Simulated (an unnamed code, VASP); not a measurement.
# In2GeO6: VASP beside the unnamed code

The input INCAR:

```
ALGO = Normal
EDIFF = 1E-6
ENCUT = 520
GGA = PE
ISIF = 2
ISMEAR = 0
LASPH = T
LCHARG = T
LELF = T
LREAL = F
LVHAR = T
LWAVE = F
NBANDS = 48
NELM = 100
PREC = Accurate
SIGMA = 0.1
```

KPOINTS

```
k-points
0
Gamma
  10 10 10
```

Contents of POSCAR:

```
In2GeO6
1.0
    0.0000000000      3.6976038122      3.6976038122
    3.6976038122      0.0000000000      3.6976038122
    3.6976038122      3.6976038122      0.0000000000
In Ge O
2 1 6
Direct
    0.2500000000      0.2500000000      0.2500000000
    0.7500000000      0.7500000000      0.7500000000
    0.0000000000      0.0000000000      0.0000000000
    0.7503686120      0.2496313880      0.2496313880
    0.2496313880      0.7503686120      0.2496313880
    0.2496313880      0.7503686120      0.7503686120
    0.7503686120      0.2496313880      0.7503686120
    0.2496313880      0.2496313880      0.7503686120
    0.7503686120      0.7503686120      0.2496313880
```

Input for the unnamed code:

```yaml
crystal:
  lattice:
    - [0.0, 3.6976038122, 3.6976038122]
    - [3.6976038122, 0.0, 3.6976038122]
    - [3.6976038122, 3.6976038122, 0.0]
  atoms:
    - { symbol: In, position: [0.25, 0.25, 0.25] }
    - { symbol: In, position: [0.75, 0.75, 0.75] }
    - { symbol: Ge, position: [0.0, 0.0, 0.0] }
    - { symbol: O, position: [0.750368612, 0.249631388, 0.249631388] }
    - { symbol: O, position: [0.249631388, 0.750368612, 0.249631388] }
    - { symbol: O, position: [0.249631388, 0.750368612, 0.750368612] }
    - { symbol: O, position: [0.750368612, 0.249631388, 0.750368612] }
    - { symbol: O, position: [0.249631388, 0.249631388, 0.750368612] }
    - { symbol: O, position: [0.750368612, 0.750368612, 0.249631388] }
basis:
  ecutwfc: 420
kpoints:
  mp_grid: { grid: [10, 10, 10] }
  band_path:
    path:
      - [[0.0, 0.0, 0.0], [0.5, 0.0, 0.5], [0.625, 0.25, 0.625]]
      - [[0.375, 0.375, 0.75], [0.0, 0.0, 0.0], [0.5, 0.5, 0.5], [0.5, 0.25, 0.75], [0.5, 0.0, 0.5]]
    npoints: 14
hamiltonian:
  xc: pbe
scf:
  occupations: { method: gaussian, width: 0.1 }
  n_extra_bands: 22
output:
  forces: true
  stress: true
  eigenvalues: true
  populations: true
  dos: { projected: true, de: 0.02, nscf_kmesh: { grid: [12, 12, 12] } }
  bader: true
  write_density: true
  write_potential: true
  elf: true
  volumetric_format: npy
```

Alike in both runs: task single point; functional PBE; k mesh 10 × 10 × 10; occupations gaussian, width 0.1 eV; no spin polarisation.

|  | VASP | unnamed code |
| --- | --- | --- |
| version | VASP 6.6.1 | unnamed code |
| potentials or method | VASP PAW PBE potentials, release 64 (In_d, Ge_d, O) | scalar-relativistic, plane waves, PAW |
| plane-wave cutoff (eV) | 520 | 420 |
| valence electrons in the cell | 76 | 76 |

The unnamed code gave:

```
gap on the k mesh at the Fermi level (eV) : none
pressure (GPa)                            : 0.0
rms of the force components (eV/Å)        : 0.001
```

Q: Estimate VASP's values.

A: gap on the k mesh at the Fermi level (eV): none; pressure (GPa): 0.2; rms of the force components (eV/Å): 0.015.

Atom by atom the forces differ by 0.014 eV/Å (rms over components). A gap of «none» marks a metal or a gap that the smearing closes.

Cost of the runs:

- unnamed code: 177 s of wall time on 1 thread of an Arm Neoverse N1, started by `dft run input.yaml --threads 1 --pin off --max-ram 2048MiB --backend cpu --events-out ev --progress --plain --runs-dir out`.

Each time is that of a single run on a shared host, so it is rough. A time includes anything else that the run computed. The unnamed code was a development build. These times show the scale of the cost.
